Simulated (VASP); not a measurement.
# PbF2 (Aea2) in VASP: notebook

PbF2 is run at these levels: PBEsol; tasks: single point.

Everything below comes from runs of VASP 6.6.1. Logs are shortened: lines on timing, memory, paths and dates and some standing lists are left out, and cuts for length are marked.

## 1. The cell of the first run

The structure is orthorhombic, space group Aea2 (No. 41). Conventional cell: a = 5.984 Å, b = 5.964 Å, c = 5.982 Å, α = 90.00°, β = 90.00°, γ = 90.00°. Pb (site symmetry 2) has 8 F at 2.53 to 2.70 Å within 3.3 Å. F (site symmetry 1) has 4 Pb at 2.53 to 2.70 Å and 6 F at 2.99 to 3.00 Å within 3.3 Å.

## 2. Single point, PBEsol

The input, INCAR:

```
PREC = Accurate
ENCUT = 520
EDIFF = 1E-7
ISMEAR = 0
SIGMA = 0.01
LREAL = False
LASPH = True
NELM = 100
ALGO = Normal
ISIF = 2
LWAVE = False
LCHARG = True
GGA = PS
LELF = True
LVHAR = True
NBANDS = 37
```

The input, KPOINTS:

```
Automatic mesh
0
Gamma
  4 6 6
```

The input, POSCAR:

```
PbF2
1.0
    5.9836248757      0.0000000000      0.0000000000
    0.0000000000      2.9819014063      2.9910744246
    0.0000000000     -2.9819014063      2.9910744246
Pb F
2 4
Direct
    0.5000000000      0.9774790000      0.9774790000
    0.0000000000      0.4774790000      0.4774790000
    0.7647730000      0.9736080000      0.4586660000
    0.2352270000      0.4586660000      0.9736080000
    0.7352270000      0.4736080000      0.9586660000
    0.2647730000      0.9586660000      0.4736080000
```

Potentials or basis: VASP PAW PBE potentials, release 64 (Pb_d, F).

On the command line:

```
cat potpaw_PBE.64/Pb_d/POTCAR potpaw_PBE.64/F/POTCAR > POTCAR
mpirun -np 1 vasp_std > vasp.out
```

OUTCAR:

```text
PREC = Accurate
   ENCUT = 520
   EDIFF = 1E-7
   ISMEAR = 0
   LREAL = False
   LASPH = True
   NELM = 100
   ISIF = 2
   GGA = PS

 ion  position               nearest neighbor table
   1  0.500  0.977  0.977-   5 2.53   6 2.53   6 2.55   5 2.55   3 2.58   4 2.58   4 2.70   3 2.70

   2  0.000  0.477  0.477-   3 2.53   4 2.53   4 2.55   3 2.55   5 2.58   6 2.58   5 2.70   6 2.70

   3  0.765  0.974  0.459-   2 2.53   2 2.55   1 2.58   1 2.70
   4  0.235  0.459  0.974-   2 2.53   2 2.55   1 2.58   1 2.70
   5  0.735  0.474  0.959-   1 2.53   1 2.55   2 2.58   2 2.70
   6  0.265  0.959  0.474-   1 2.53   1 2.55   2 2.58   2 2.70

  LATTYP: Found a base centered orthorhombic cell.
 ALAT       =     5.9638028126
 B/A-ratio  =     1.0030762313
 C/A-ratio  =     1.0033237288

  Lattice vectors:

 A1 = (   0.0000000000,   2.9819014063,  -2.9910744246)
 A2 = (   0.0000000000,   2.9819014063,   2.9910744246)
 A3 = (   5.9836248757,   0.0000000000,   0.0000000000)

Analysis of symmetry for initial positions (statically):
=====================================================================
 Subroutine PRICEL returns:
 Original cell was already a primitive cell.

 Routine SETGRP: Setting up the symmetry group for a
 base centered orthorhombic supercell.

 Subroutine GETGRP returns: Found  4 space group operations
 (whereof  2 operations were pure point group operations)
 out of a pool of  8 trial point group operations.

The static configuration has the point symmetry C_2 .
 The point group associated with its full space group is C_2v.

Analysis of symmetry for dynamics (positions and initial velocities):
=====================================================================
 Subroutine PRICEL returns:
 Original cell was already a primitive cell.

 Routine SETGRP: Setting up the symmetry group for a
 base centered orthorhombic supercell.

 Subroutine GETGRP returns: Found  4 space group operations
 (whereof  2 operations were pure point group operations)
 out of a pool of  8 trial point group operations.

The dynamic configuration has the point symmetry C_2 .
 The point group associated with its full space group is C_2v.

 Subroutine INISYM returns: Found  4 space group operations
 (whereof  2 operations are pure point group operations),
 and found     1 'primitive' translations

----------------------------------------------------------------------------------------

                                     Primitive cell

  volume of cell :     106.7370

  direct lattice vectors                    reciprocal lattice vectors
     5.983624876  0.000000000  0.000000000     0.167122776  0.000000000  0.000000000
     0.000000000  2.981901406  2.991074425     0.000000000  0.167678247  0.167164012
     0.000000000 -2.981901406  2.991074425     0.000000000 -0.167678247  0.167164012

  length of vectors
     5.983624876  4.223536695  4.223536695     0.167122776  0.236769511  0.236769511

  position of ions in fractional coordinates (direct lattice)
     0.500000000  0.977479000  0.977479000
     0.000000000  0.477479000  0.477479000
     0.764773000  0.973608000  0.458666000
     0.235227000  0.458666000  0.973608000
     0.735227000  0.473608000  0.958666000
     0.264773000  0.958666000  0.473608000

  ion indices of the primitive-cell ions
   primitive index   ion index
                 1           1
                 2           2
                 3           3
                 4           4
                 5           5
                 6           6

----------------------------------------------------------------------------------------

 KPOINTS: Automatic mesh

Automatic generation of k-mesh.
 Grid dimensions read from file:
 generate k-points for:    4    6    6

 Generating k-lattice:

  Cartesian coordinates                     Fractional coordinates (reciprocal lattice)
     0.041780694  0.000000000  0.000000000     0.250000000  0.000000000  0.000000000
     0.000000000  0.027946374  0.027860669     0.000000000  0.166666667  0.000000000
     0.000000000 -0.027946374  0.027860669     0.000000000  0.000000000  0.166666667

  Length of vectors
     0.041780694  0.039461585  0.039461585

  Shift w.r.t. Gamma in fractional coordinates (k-lattice)
     0.000000000  0.000000000  0.000000000

 Subroutine IBZKPT returns following result:
 ===========================================

 Found     39 irreducible k-points:

 Following reciprocal coordinates:
            Coordinates               Weight
  0.000000  0.000000  0.000000      1.000000
  0.250000  0.000000  0.000000      2.000000
  0.500000  0.000000  0.000000      1.000000
  0.000000  0.166667  0.000000      4.000000
  0.250000  0.166667  0.000000      8.000000
  0.500000  0.166667  0.000000      4.000000
[... 16 lines left out ...]
  0.250000 -0.333333  0.166667      8.000000
  0.500000 -0.333333  0.166667      4.000000
 [... further k-points ...]
   k-points           NKPTS =     39   k-points in BZ     NKDIM =     39   number of bands    NBANDS=     37
   number of dos      NEDOS =    301   number of ions     NIONS =      6
   total plane-waves  NPLWV =  49152
   dimension x,y,z NGX =    48 NGY =   32 NGZ =   32
   dimension x,y,z NGXF=    96 NGYF=   64 NGZF=   64
   ions per type =               2   4
   NGX,Y,Z   is equivalent  to a cutoff of  13.34, 12.60, 12.60 a.u.
   NGXF,Y,Z  is equivalent  to a cutoff of  26.67, 25.19, 25.19 a.u.
 SYSTEM =  unknown system
   PREC   = accura    normal or accurate (medium, high low for compatibility)
   ISTART =      0    job   : 0-new  1-cont  2-samecut
   ICHARG =      2    charge: 1-file 2-atom 10-const
   ISPIN  =      1    spin polarized calculation?
   LNONCOLLINEAR =      F non collinear calculations
   LSORBIT =      F    spin-orbit coupling
   LASPH  =      T    aspherical Exc in radial PAW
   ENCUT  =  520.0 eV  38.22 Ry    6.18 a.u.  11.13  7.85  7.85*2*pi/ulx,y,z
   NELM   =    100;   NELMIN=  2; NELMDL= -5     # of ELM steps
   EDIFF  = 0.1E-06   stopping-criterion for ELM
   LREAL  =      F    real-space projection
   EDIFFG = 0.1E-05   stopping-criterion for IOM
   NSW    =      0    number of steps for IOM
   IBRION =     -1    ionic relax: 0-MD 1-quasi-New 2-CG
   NFREE  =      0    steps in history (QN), initial steepest desc. (CG)
   ISIF   =      2    stress and relaxation
   ISYM   =      2    0-nonsym 1-usesym 2-fastsym
   POTIM  = 0.5000    time-step for ionic-motion
   TEBEG  =    0.0;   TEEND  =   0.0 temperature during run
   PSTRESS=    0.0 pullay stress
   NELECT =      56.0000    total number of electrons
   NUPDOWN=      -1.0000    fix difference up-down
   EMIN   =  10.00;   EMAX   =-10.00  energy-range for DOS
   EFERMI =   0.00;   METHOD = LEGACY
   ISMEAR =     0;   SIGMA  =   0.01  broadening in eV -4-tet -1-fermi 0-gaus
   EFERMI_NEDOS =   21; number of points for ismear=-14 and -15
   IALGO  =     38    algorithm
   IMIX   =      4    mixing-type and parameters
     AMIX     =   0.40;   BMIX     =  1.00
     AMIX_MAG =   1.60;   BMIX_MAG =  1.00
  volume/ion in A,a.u.               =      17.79       120.05
  Fermi-wavevector in a.u.,A,eV,Ry     =   1.320381  2.495158 23.720474  1.743406
  Thomas-Fermi vector in A             =   2.450211
   LORBIT       =      0    0 simple, 1 ext, 2 COOP (PROOUT), +10 PAW based schemes
   GGA     = PS    functional components
   LHFCALC =     F    Hartree Fock is set to
   AEXX    =    0.0000 exact exchange contribution
   IVDW    =     0    specifies the selected vdW correction
   LEPSILON=     F    determine dielectric tensor
   LRPA    =     F    only Hartree local field effects (RPA)
 non-spin polarized calculation
 Gauss-broadening in eV      SIGMA  =   0.01
  energy-cutoff  :      520.00
  volume of cell :      106.74
 maximum number of plane-waves:      2916
 NGX is ok and might be reduce to    48

 number of electron      56.0000011 magnetization

 Free energy of the ion-electron system (eV)
  ---------------------------------------------------
  ext. energy  EPLUGINS =         0.00000000
  ---------------------------------------------------
  free energy    TOTEN  =       -29.82327150 eV

  energy without entropy =      -29.82327150  energy(sigma->0) =      -29.82327150

 E-fermi :   1.5580     XC(G=0):  -9.5303

 val. band max:        1.4731748540   @ k =   0.5000   0.5000   0.5000
 cond. band min:       5.7570787892   @ k =   0.0000   0.0000   0.0000
 fundamental gap:      4.2839039352
 Fermi energy:         1.5580034254

 k-point     1 :       0.0000    0.0000    0.0000
  band No.  band energies     occupation
      1     -19.3550      2.00000
      2     -19.0885      2.00000
      3     -18.9855      2.00000
      4     -18.7669      2.00000
      5     -12.8933      2.00000
      6     -12.8919      2.00000
[... 29 lines left out ...]
     36      11.8718      0.00000
     37      15.2672      0.00000

 k-point     2 :       0.2500    0.0000    0.0000
  band No.  band energies     occupation
      1     -19.3174      2.00000
      2     -19.1289      2.00000
      3     -18.9545      2.00000
      4     -18.8001      2.00000
      5     -12.8845      2.00000
      6     -12.8816      2.00000
[... 29 lines left out ...]
     36      12.9320      0.00000
     37      15.2345      0.00000

 k-point     3 :       0.5000    0.0000    0.0000
  band No.  band energies     occupation
      1     -19.2245      2.00000
      2     -19.2245      2.00000
      3     -18.8783      2.00000
      4     -18.8783      2.00000
      5     -12.8572      2.00000
      6     -12.8572      2.00000
[... 29 lines left out ...]
     36      12.4900      0.00000
     37      16.6038      0.00000
[... 761 lines left out ...]
 k-point    23 :       0.2500   -0.3333    0.1667
  band No.  band energies     occupation
      1     -19.1851      2.00000
      2     -19.0587      2.00000
      3     -19.0230      2.00000
      4     -18.9137      2.00000
      5     -12.8662      2.00000
      6     -12.8619      2.00000
[... 29 lines left out ...]
     36      13.0537      0.00000
     37      15.3860      0.00000

 k-point    24 :       0.5000   -0.3333    0.1667
  band No.  band energies     occupation
      1     -19.1222      2.00000
      2     -19.1214      2.00000
      3     -18.9699      2.00000
      4     -18.9691      2.00000
      5     -12.8670      2.00000
      6     -12.8631      2.00000
[... 29 lines left out ...]
     36      13.1366      0.00000
     37      15.0157      0.00000

 [... further k-points ...]

------------------------ aborting loop because EDIFF is reached ----------------------------------------

  FORCE on cell =-STRESS in cart. coord.  units (eV):
  Direction    XX          YY          ZZ          XY          YZ          ZX
  --------------------------------------------------------------------------------------
  -------------------------------------------------------------------------------------
  Total       -1.7978330     -1.7154288     -1.7845016      0.0000000      0.0000000      0.0000000
  in kB      -26.9864080    -25.7494782    -26.7862960      0.0000000      0.0000000      0.0000000
  external PRESSURE =     -26.5073941 kB  Pullay stress =       0.0000000 kB

 VOLUME and BASIS-vectors are now :
 -----------------------------------------------------------------------------
  energy-cutoff  :      520.00
  volume of cell :      106.74
      direct lattice vectors                 reciprocal lattice vectors
     5.983624876  0.000000000  0.000000000     0.167122776  0.000000000  0.000000000
     0.000000000  2.981901406  2.991074425     0.000000000  0.167678247  0.167164012
     0.000000000 -2.981901406  2.991074425     0.000000000 -0.167678247  0.167164012

 POSITION                                       TOTAL-FORCE (eV/Angst)
 -----------------------------------------------------------------------------------
      2.99181      0.00000      5.84742         0.000000      0.000000     -0.038347
      0.00000      0.00000      2.85635         0.000000      0.000000     -0.038347
      4.57611      1.53551      4.28404        -0.047891     -0.039420      0.019173
      1.40751     -1.53551      4.28404         0.047891      0.039420      0.019173
      4.39932     -1.44640      4.28404         0.047891     -0.039420      0.019173
      1.58430      1.44640      4.28404        -0.047891      0.039420      0.019173
 -----------------------------------------------------------------------------------
    total drift:                                0.000000     -0.000001      0.002609

  FREE ENERGIE OF THE ION-ELECTRON SYSTEM (eV)
  ---------------------------------------------------
  free  energy   TOTEN  =       -29.8232715014 eV

  energy  without entropy=      -29.8232715014  energy(sigma->0) =      -29.82327150
```

Run time: 91 s. Hardware: 1 thread of Intel Xeon Platinum 8488C (Sapphire Rapids), shared host; peak memory 0.27 GiB.

What came out:

| Property | Result |
| --- | --- |
| Free energy | -29.8233 eV |
| Pressure | -2.7 GPa |
| Largest force | 0.065 eV/Å |
| Band gap on the k mesh | 4.28 eV |

Forces on the atoms (eV/Å):
```
Pb   0.000  0.000 -0.038
Pb   0.000  0.000 -0.038
F   -0.048 -0.039  0.019
F    0.048  0.039  0.019
F    0.048 -0.039  0.019
F   -0.048  0.039  0.019
```

Stress tensor (GPa, compression positive):
```
-2.70  0.00  0.00
 0.00 -2.57  0.00
 0.00  0.00 -2.68
```

Caveat: the PAW data sets were made with another functional, which shifts forces and pressure a little; spin-orbit coupling is left out, which moves the levels of the heavy elements.

(Part 1 of 3 ends here.)
